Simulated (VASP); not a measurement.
# HfSi3O8 (P1) in VASP: relaxation of cell and atoms with PBE

Aim: the relaxation of cell and atoms of HfSi3O8 with PBE.

All numbers are computed with VASP 6.6.1; they aren't measurements. Logs are shortened: lines on timing, memory, paths and dates and some standing lists are left out, and cuts for length are marked.

### 1 The cell of the first run

The typed cell holds 12 atoms: a = 5.343 Å, b = 5.424 Å, c = 8.958 Å, α = 87.43°, β = 93.00°, γ = 121.23°.

### 2 Relaxation of cell and atoms, PBE

Contents of INCAR:

```
PREC     = Accurate       # precision mode
ENCUT    = 600            # plane-wave cutoff, eV
EDIFF    = 1E-6           # SCF threshold, eV
ISMEAR   = 0              # smearing method
SIGMA    = 0.1            # smearing width, eV
LREAL    = F              # projectors in reciprocal space
LASPH    = T              # aspherical terms in the spheres
NELM     = 80             # most SCF steps
ALGO     = Normal         # electronic algorithm
ISIF     = 3              # what is computed and relaxed
LWAVE    = F              # write WAVECAR
LCHARG   = F              # write CHGCAR
GGA      = PE             # functional
IBRION   = 2              # ionic algorithm
NSW      = 80             # ionic steps
EDIFFG   = -0.025         # ionic threshold
```

Contents of KPOINTS:

```
Automatic mesh
0
Gamma
  4 4 2
```

Contents of POSCAR:

```
HfSi3O8
1.0
    5.3414274498     -0.0920848374     -0.0967022009
   -2.7298680775      4.6856172095      0.1331485846
   -0.3057432795      0.0317860377      8.9526621488
Hf Si O
1 3 8
Direct
    0.3374810601      0.6501641413      0.9375510765
    0.6806744284      0.3458007564      0.4307010403
    0.6541521309      0.3165146419      0.0753297396
    0.3416155380      0.6761465294      0.5450577579
    0.6171017441      0.0107512276      0.0318733563
    0.5306075635      0.5154728767      0.5170203249
    0.0351765272      0.5048900056      0.4657966416
    0.9454039439      0.5809059723      0.0287400991
    0.2975467910      0.6798298382      0.7212368452
    0.6198570215      0.3326681995      0.2618911167
    0.5349360448      0.0249176285      0.4865487988
    0.4054472066      0.3619391828      0.9982542032
```

Potentials or basis: VASP PAW PBE potentials, release 64 (Hf_pv, Si, O).

The run is started by

```
$ cat potpaw_PBE.64/Hf_pv/POTCAR potpaw_PBE.64/Si/POTCAR potpaw_PBE.64/O/POTCAR > POTCAR
$ mpirun -np 1 vasp_std > vasp.out
```

OUTCAR:

```text
PREC = Accurate
   ENCUT = 600
   EDIFF = 1E-6
   ISMEAR = 0
   LREAL = F
   LASPH = T
   NELM = 80
   ISIF = 3
   GGA = PE
   IBRION = 2
   NSW = 80
   EDIFFG = -0.025

 ion  position               nearest neighbor table
   1  0.337  0.650  0.938-  12 1.83   5 1.94   9 1.95   8 2.13   3 3.23   3 3.36   3 3.40
   2  0.681  0.346  0.431-  10 1.53  11 1.56   7 1.64   6 1.73
   3  0.654  0.317  0.075-   8 1.53  12 1.59   5 1.63  10 1.70   1 3.23   1 3.36   1 3.40
   4  0.342  0.676  0.545-   7 1.55   9 1.61   6 1.67  11 1.69
   5  0.617  0.011  0.032-   3 1.63   1 1.94
   6  0.531  0.515  0.517-   4 1.67   2 1.73
   7  0.035  0.505  0.466-   4 1.55   2 1.64
   8  0.945  0.581  0.029-   3 1.53   1 2.13
   9  0.298  0.680  0.721-   4 1.61   1 1.95
  10  0.620  0.333  0.262-   2 1.53   3 1.70
  11  0.535  0.025  0.487-   2 1.56   4 1.69
  12  0.405  0.362  0.998-   3 1.59   1 1.83

  LATTYP: Found a triclinic cell.
 ALAT       =     5.3430963059
 B/A-ratio  =     0.9889654451
 C/A-ratio  =     1.6765443189
 COS(alpha) =     0.0068905575
 COS(beta)  =     0.0522693563
 COS(gamma) =     0.4789650942

  Lattice vectors:

 A1 = (  -5.3414274498,   0.0920848374,   0.0967022009)
 A2 = (  -2.6115593723,  -4.5935323721,  -0.0364463837)
 A3 = (  -0.3057432795,   0.0317860377,   8.9526621488)

Analysis of symmetry for initial positions (statically):
=====================================================================
 Subroutine PRICEL returns:
 Original cell was already a primitive cell.

 Routine SETGRP: Setting up the symmetry group for a
 triclinic supercell.

 Subroutine GETGRP returns: Found  1 space group operations
 (whereof  1 operations were pure point group operations)
 out of a pool of  2 trial point group operations.

The static configuration has the point symmetry C_1 .

Analysis of symmetry for dynamics (positions and initial velocities):
=====================================================================
 Subroutine PRICEL returns:
 Original cell was already a primitive cell.

 Routine SETGRP: Setting up the symmetry group for a
 triclinic supercell.

 Subroutine GETGRP returns: Found  1 space group operations
 (whereof  1 operations were pure point group operations)
 out of a pool of  2 trial point group operations.

The dynamic configuration has the point symmetry C_1 .

 Subroutine INISYM returns: Found  1 space group operations
 (whereof  1 operations are pure point group operations),
 and found     1 'primitive' translations

----------------------------------------------------------------------------------------

                                     Primitive cell

  volume of cell :     221.6667

  direct lattice vectors                    reciprocal lattice vectors
     5.341427450 -0.092084837 -0.096702201     0.189223371  0.110070119  0.006071387
    -2.729868077  4.685617210  0.133148585     0.003705251  0.215595913 -0.000638926
    -0.305743280  0.031786038  8.952662149     0.001988790 -0.002017530  0.111773702

  length of vectors
     5.343096306  5.424473882  8.957937757     0.218992641  0.215628696  0.111809598

  position of ions in fractional coordinates (direct lattice)
     0.337481060  0.650164141  0.937551076
     0.680674428  0.345800756  0.430701040
     0.654152131  0.316514642  0.075329740
     0.341615538  0.676146529  0.545057758
     0.617101744  0.010751228  0.031873356
     0.530607563  0.515472877  0.517020325
     0.035176527  0.504890006  0.465796642
     0.945403944  0.580905972  0.028740099
     0.297546791  0.679829838  0.721236845
     0.619857022  0.332668199  0.261891117
     0.534936045  0.024917628  0.486548799
     0.405447207  0.361939183  0.998254203

  ion indices of the primitive-cell ions
   primitive index   ion index
                 1           1
                 2           2
                 3           3
                 4           4
                 5           5
                 6           6
                 7           7
                 8           8
                 9           9
                10          10
                11          11
                12          12

----------------------------------------------------------------------------------------

 KPOINTS: Automatic mesh

Automatic generation of k-mesh.
 Grid dimensions read from file:
 generate k-points for:    4    4    2

 Generating k-lattice:

  Cartesian coordinates                     Fractional coordinates (reciprocal lattice)
     0.047305843  0.027517530  0.001517847     0.250000000 -0.000000000  0.000000000
     0.000926313  0.053898978 -0.000159731    -0.000000000  0.250000000 -0.000000000
     0.000994395 -0.001008765  0.055886851     0.000000000  0.000000000  0.500000000

  Length of vectors
     0.054748160  0.053907174  0.055904799

  Shift w.r.t. Gamma in fractional coordinates (k-lattice)
     0.000000000  0.000000000  0.000000000

 Subroutine IBZKPT returns following result:
 ===========================================

 Found     20 irreducible k-points:

 Following reciprocal coordinates:
            Coordinates               Weight
  0.000000  0.000000  0.000000      1.000000
  0.250000 -0.000000  0.000000      2.000000
  0.500000 -0.000000  0.000000      1.000000
  0.000000  0.250000  0.000000      2.000000
  0.250000  0.250000  0.000000      2.000000
  0.500000  0.250000  0.000000      2.000000
[... 12 lines left out ...]
  0.250000  0.500000  0.500000      2.000000
  0.500000  0.500000  0.500000      1.000000
   k-points           NKPTS =     20   k-points in BZ     NKDIM =     20   number of bands    NBANDS=     42
   number of dos      NEDOS =    301   number of ions     NIONS =     12
   total plane-waves  NPLWV = 165888
   dimension x,y,z NGX =    48 NGY =   48 NGZ =   72
   dimension x,y,z NGXF=    96 NGYF=   96 NGZF=  144
   ions per type =               1   3   8
   NGX,Y,Z   is equivalent  to a cutoff of  14.93, 14.71, 13.36 a.u.
   NGXF,Y,Z  is equivalent  to a cutoff of  29.87, 29.42, 26.72 a.u.
 SYSTEM =  unknown system
   PREC   = accura    normal or accurate (medium, high low for compatibility)
   ISTART =      0    job   : 0-new  1-cont  2-samecut
   ICHARG =      2    charge: 1-file 2-atom 10-const
   ISPIN  =      1    spin polarized calculation?
   LNONCOLLINEAR =      F non collinear calculations
   LSORBIT =      F    spin-orbit coupling
   LASPH  =      T    aspherical Exc in radial PAW
   ENCUT  =  600.0 eV  44.10 Ry    6.64 a.u.  10.67 10.83 17.89*2*pi/ulx,y,z
   NELM   =     80;   NELMIN=  2; NELMDL= -5     # of ELM steps
   EDIFF  = 0.1E-05   stopping-criterion for ELM
   LREAL  =      F    real-space projection
   EDIFFG = -.3E-01   stopping-criterion for IOM
   NSW    =     80    number of steps for IOM
   IBRION =      2    ionic relax: 0-MD 1-quasi-New 2-CG
   NFREE  =      1    steps in history (QN), initial steepest desc. (CG)
   ISIF   =      3    stress and relaxation
   ISYM   =      2    0-nonsym 1-usesym 2-fastsym
   POTIM  = 0.5000    time-step for ionic-motion
   TEBEG  =    0.0;   TEEND  =   0.0 temperature during run
   PSTRESS=    0.0 pullay stress
   NELECT =      70.0000    total number of electrons
   NUPDOWN=      -1.0000    fix difference up-down
   EMIN   =  10.00;   EMAX   =-10.00  energy-range for DOS
   EFERMI =   0.00;   METHOD = LEGACY
   ISMEAR =     0;   SIGMA  =   0.10  broadening in eV -4-tet -1-fermi 0-gaus
   EFERMI_NEDOS =   21; number of points for ismear=-14 and -15
   IALGO  =     38    algorithm
   IMIX   =      4    mixing-type and parameters
     AMIX     =   0.40;   BMIX     =  1.00
     AMIX_MAG =   1.60;   BMIX_MAG =  1.00
  volume/ion in A,a.u.               =      18.47       124.66
  Fermi-wavevector in a.u.,A,eV,Ry     =   1.114827  2.106717 16.909846  1.242839
  Thomas-Fermi vector in A             =   2.251426
   LORBIT       =      0    0 simple, 1 ext, 2 COOP (PROOUT), +10 PAW based schemes
   GGA     = PE    functional components
   LHFCALC =     F    Hartree Fock is set to
   AEXX    =    0.0000 exact exchange contribution
   IVDW    =     0    specifies the selected vdW correction
   LEPSILON=     F    determine dielectric tensor
   LRPA    =     F    only Hartree local field effects (RPA)
 conjugate gradient relaxation of ions
 non-spin polarized calculation
 Gauss-broadening in eV      SIGMA  =   0.10
  energy-cutoff  :      600.00
  volume of cell :      221.67
 maximum number of plane-waves:      7419
 NGX is ok and might be reduce to    48
   NGX = 21   NGY = 21   NGZ = 35

--------------------------------------- Ionic step        1  -------------------------------------------

 number of electron      69.9999998 magnetization

 Free energy of the ion-electron system (eV)
  ---------------------------------------------------
  ext. energy  EPLUGINS =         0.00000000
  ---------------------------------------------------
  free energy    TOTEN  =       -99.53524506 eV

  energy without entropy =      -99.53524506  energy(sigma->0) =      -99.53524506

------------------------ aborting loop because EDIFF is reached ----------------------------------------

  FORCE on cell =-STRESS in cart. coord.  units (eV):
  Direction    XX          YY          ZZ          XY          YZ          ZX
  --------------------------------------------------------------------------------------
  -------------------------------------------------------------------------------------
  Total        0.5066172      5.7213748      5.1805191      3.6908157     -3.6756498      8.0130514
  in kB        3.6617620     41.3533384     37.4441049     26.6767263    -26.5671093     57.9172726
  external PRESSURE =      27.4864018 kB  Pullay stress =       0.0000000 kB
[... 33 lines left out ...]
--------------------------------------- Ionic step        2  -------------------------------------------

 number of electron      69.9999996 magnetization

 E-fermi :   0.1419     XC(G=0):  -7.3102

 val. band max:       -0.3151215466   @ k =   0.0000   0.0000   0.0000
 cond. band min:       2.5087258180   @ k =   0.0000   0.0000   0.0000
 fundamental gap:      2.8238473647
 Fermi energy:         0.1418884526

 k-point     1 :       0.0000    0.0000    0.0000
  band No.  band energies     occupation
      1     -29.6204      2.00000
      2     -28.9534      2.00000
      3     -28.7658      2.00000
      4     -22.4089      2.00000
      5     -20.6688      2.00000
      6     -20.3102      2.00000
[... 974 lines left out ...]
  FREE ENERGIE OF THE ION-ELECTRON SYSTEM (eV)
  ---------------------------------------------------
  free  energy   TOTEN  =      -100.5618752982 eV

  energy  without entropy=     -100.5618752982  energy(sigma->0) =     -100.56187530

[... ionic steps 4 to 22 ...]

--------------------------------------- Ionic step       23  -------------------------------------------

 number of electron      70.0000002 magnetization

------------------------ aborting loop because EDIFF is reached ----------------------------------------
[... 87 lines left out ...]
--------------------------------------- Ionic step       25  -------------------------------------------

 number of electron      70.0000002 magnetization

 Free energy of the ion-electron system (eV)
  ---------------------------------------------------
  ext. energy  EPLUGINS =         0.00000000
  ---------------------------------------------------
  free energy    TOTEN  =      -100.88036924 eV

  energy without entropy =     -100.88036924  energy(sigma->0) =     -100.88036924

 E-fermi :  -0.7724     XC(G=0):  -7.4971

 val. band max:       -1.2868423746   @ k =   0.0000   0.0000   0.5000
 cond. band min:       3.7408821772   @ k =   0.0000   0.0000   0.0000
 fundamental gap:      5.0277245517
 Fermi energy:        -0.7723526406

 k-point     1 :       0.0000    0.0000    0.0000
  band No.  band energies     occupation
      1     -30.0939      2.00000
      2     -30.0861      2.00000
      3     -30.0406      2.00000
      4     -20.3092      2.00000
      5     -19.3834      2.00000
      6     -18.5869      2.00000
[... 928 lines left out ...]
  FREE ENERGIE OF THE ION-ELECTRON SYSTEM (eV)
  ---------------------------------------------------
  free  energy   TOTEN  =      -100.8803692367 eV

  energy  without entropy=     -100.8803692367  energy(sigma->0) =     -100.88036924

 reached required accuracy - stopping structural energy minimisation
```

Wall time 49 min (1 thread of AMD EPYC 9R14 (Zen 4), shared host); peak memory 0.55 GiB.

Results:

| Property | Result |
| --- | --- |
| Free energy | -100.8804 eV |
| Relaxed volume | 18.41 Å³/atom |
| Relaxed cell | a = 5.285 Å, b = 5.296 Å, c = 9.091 Å, α = 90.54°, β = 90.80°, γ = 119.70° |
| Space group after relaxing (to 0.1 Å) | P1 (No. 1) |
| Pressure after relaxing | 0.0 GPa |
| Largest force after relaxing | 0.021 eV/Å |
| Band gap on the k mesh | 5.03 eV |

Forces on the atoms (eV/Å):
```
Hf   0.010  0.001  0.008
Si   0.004 -0.005  0.000
Si  -0.010 -0.005 -0.011
Si  -0.001 -0.004 -0.001
O    0.003 -0.004 -0.009
O    0.000  0.000  0.005
O   -0.008  0.010  0.017
O   -0.002  0.000 -0.008
O    0.007  0.011  0.006
O    0.004  0.000  0.004
O    0.001 -0.004  0.003
O   -0.007  0.001 -0.014
```

Final structure:
```
CELL_PARAMETERS angstrom
5.28498 -0.00241 0.00446
-2.62218 4.60165 -0.01104
-0.13461 -0.15278 9.08856
ATOMIC_POSITIONS crystal
Hf 0.32128 0.65784 0.93726
Si 0.67904 0.34378 0.43260
Si 0.65198 0.32014 0.08085
Si 0.34829 0.67939 0.54690
O 0.62549 0.01121 0.03057
O 0.53459 0.51612 0.51297
O 0.02952 0.50814 0.46434
O 0.96225 0.58448 0.02683
O 0.30705 0.68129 0.72373
O 0.61941 0.33784 0.25699
O 0.52939 0.01240 0.49061
O 0.39171 0.34737 0.99635
```

Levels at points of the mesh, in eV from the valence-band top:
```csv
k point,band 33,band 34,band 35,band 36,band 37,band 38
"(0.00, 0.00, 0.00)",-0.18,-0.08,0.00,5.03,6.54,6.62
"(0.50, 0.00, 0.00)",-0.57,-0.49,-0.11,6.36,6.52,6.88
"(0.00, 0.50, 0.00)",-0.55,-0.53,-0.12,6.23,6.55,6.88
"(0.50, 0.50, 0.00)",-0.56,-0.48,-0.09,6.32,6.50,6.83
"(0.00, 0.00, 0.50)",-0.33,-0.23,0.00,5.53,5.97,6.57
"(0.50, 0.00, 0.50)",-0.62,-0.44,-0.25,6.38,6.46,6.91
"(0.00, 0.50, 0.50)",-0.56,-0.36,-0.32,6.23,6.50,6.97
"(0.50, 0.50, 0.50)",-0.61,-0.40,-0.23,6.33,6.46,6.89
```

Caveat: spin-orbit coupling is left out, which moves the levels of the heavy elements. A k mesh can miss the band edges.
